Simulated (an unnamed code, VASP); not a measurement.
## TaN: VASP beside the unnamed code

```xyz
2
Lattice="2.9068 0.0000 0.0000 -1.4534 2.5174 0.0000 0.0000 0.0000 2.8508" Properties=species:S:1:pos:R:3 pbc="T T T"
Ta    0.0000    0.0000    1.4254
N     1.4534    0.8391    0.0000
```

Alike in both runs: functional LDA; k mesh 24 × 24 × 20; occupations fermi-dirac, width 0.15 eV; no spin polarisation.

The unnamed code relaxed the structure, and its values are those at the end. VASP's run is a single point on that final structure, the one shown.

|  | VASP | unnamed code |
| --- | --- | --- |
| version | VASP 6.6.1 | unnamed code |
| potentials or method | VASP PAW LDA potentials, release 64 (Ta_pv, N), cutoff 520 eV | scalar-relativistic, plane waves, PAW |
| valence electrons in the cell | 16 | 18 |

|  | VASP | unnamed code | unnamed code less VASP |
| --- | --- | --- | --- |
| gap on the k mesh at the Fermi level (eV) | none | none | - |
| pressure (GPa) | 2.0 | 0.0 | -2.04 |

LDA's correlation is that of Perdew and Zunger in VASP and of Perdew and Wang (1992) in the unnamed code. A gap of «none» marks a metal or a gap that the smearing closes. VASP's potentials hold 16 valence electrons a cell and the unnamed code's 18, so a difference there can come from the potentials and not from the codes.

Neither program's run includes spin-orbit coupling.

How long it took:

|  | VASP | unnamed code |
| --- | --- | --- |
| wall time | not given | 20 s |
| run on | 1 core | 4 threads |
| processor | Intel Xeon Platinum 8259CL (Skylake/Cascade Lake) | Intel Xeon Platinum 8259CL (Skylake/Cascade Lake) |
| launch command | `mpirun -np 1 vasp_std > vasp.out` | `dft run input.yaml --threads 4 --pin off --max-ram 10240MiB --backend cpu --events-out ev --progress --plain --runs-dir out` |

Each time is that of a single run on a host shared with other jobs, which can slow it. The unnamed code's time covers its whole relaxation, of 4 steps. The unnamed code was a development build. These times show the scale of the cost.
